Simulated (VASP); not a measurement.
## Si3N4: dielectric tensor with r2SCAN

Si3N4:

```xyz
14
Lattice="-3.2214 3.2214 3.2214 3.2214 -3.2214 3.2214 3.2214 3.2214 -3.2214" Properties=species:S:1:pos:R:3 pbc="T T T"
Si    1.6107    2.4160    0.0000
Si    0.0000    1.6107    2.4160
Si    0.0000    4.8321    0.8053
Si    2.4160    0.0000    1.6107
Si    0.8053    0.0000    4.8321
Si    4.8321    0.8053    0.0000
N    -1.4093    1.8120    1.4093
N    -0.2014    0.2014    3.4227
N     3.0200    3.0200    3.0200
N     3.4227   -0.2014    0.2014
N     1.4093    1.4093    1.4093
N     1.8120    1.4093   -1.4093
N     0.2014    3.4227   -0.2014
N     1.4093   -1.4093    1.8120
```

```yaml
Program: VASP 6.6.1
Task: dielectric tensor
Functional: r2SCAN
Potentials_or_basis: VASP PAW PBE potentials, release 64 (Si, N)
Cutoff: 520 eV
k_mesh: 6 × 6 × 6
Occupations: gaussian, width 0.01 eV
Spin: no spin polarisation
Dipole_correction: no
Further_INCAR_settings: ALGO = Normal; EDIFF = 1e-08
```

The band gap on the k mesh is 4.75 eV (least direct gap 4.93 eV). The electronic dielectric tensor (diagonal) is 4.35 and the born charges (mean of the diagonal) is Si +3.39; N -2.54 e.

Levels at points of the mesh, in eV from the valence-band top:
| k point | band 29 | band 30 | band 31 | band 32 | band 33 | band 34 | band 35 | band 36 |
| --- | --- | --- | --- | --- | --- | --- | --- | --- |
| (0.00, 0.00, 0.00) | -0.16 | -0.16 | -0.16 | -0.08 | 5.27 | 5.27 | 5.40 | 5.40 |
| (0.50, 0.00, 0.00) | -1.31 | -1.31 | -0.02 | -0.02 | 5.64 | 5.64 | 6.76 | 6.76 |
| (0.50, 0.50, 0.50) | -1.98 | -1.98 | -1.25 | -1.25 | 6.11 | 6.11 | 6.11 | 6.11 |

Electronic dielectric tensor:
```
4.35 0.00 0.00
0.00 4.35 0.00
0.00 0.00 4.35
```

Born effective charge tensors (e):
atom 1, Si
```
 3.33  0.00 -0.01
 0.00  3.50  0.00
 0.01  0.00  3.33
```
atom 2, Si
```
 3.33  0.01  0.00
-0.01  3.33  0.00
 0.00  0.00  3.50
```
atom 3, Si
```
 3.33 -0.01  0.00
 0.01  3.33  0.00
 0.00  0.00  3.50
```
atom 4, Si
```
 3.50  0.00  0.00
 0.00  3.33  0.01
 0.00 -0.01  3.33
```
atom 5, Si
```
 3.50  0.00  0.00
 0.00  3.33 -0.01
 0.00  0.01  3.33
```
atom 6, Si
```
 3.33  0.00  0.01
 0.00  3.50  0.00
-0.01  0.00  3.33
```
atom 7, N
```
-2.54  0.35 -0.39
 0.39 -2.54 -0.35
-0.35 -0.39 -2.54
```
atom 8, N
```
-2.54 -0.39 -0.35
-0.35 -2.54  0.39
-0.39  0.35 -2.54
```
atom 9, N
```
-2.54  0.39  0.35
 0.35 -2.54  0.39
 0.39  0.35 -2.54
```
atom 10, N
```
-2.54 -0.39  0.35
-0.35 -2.54 -0.39
 0.39 -0.35 -2.54
```
atom 11, N
```
-2.54  0.35  0.39
 0.39 -2.54  0.35
 0.35  0.39 -2.54
```
atom 12, N
```
-2.54 -0.35  0.39
-0.39 -2.54 -0.35
 0.35 -0.39 -2.54
```
atom 13, N
```
-2.54  0.39 -0.35
 0.35 -2.54 -0.39
-0.39 -0.35 -2.54
```
atom 14, N
```
-2.54 -0.35 -0.39
-0.39 -2.54  0.35
-0.35  0.39 -2.54
```

Dipole moments of the cell (e·Å, modulo the quantum): ionic -16.107, -16.107, -16.107; electronic 0.000, 0.000, 0.025

It took 47 min on 4 MPI ranks on Intel(R) Xeon(R) 6975P-C (Granite Rapids) (shared host), peak memory 1.4 GiB a rank.

 A k mesh can miss the band edges.
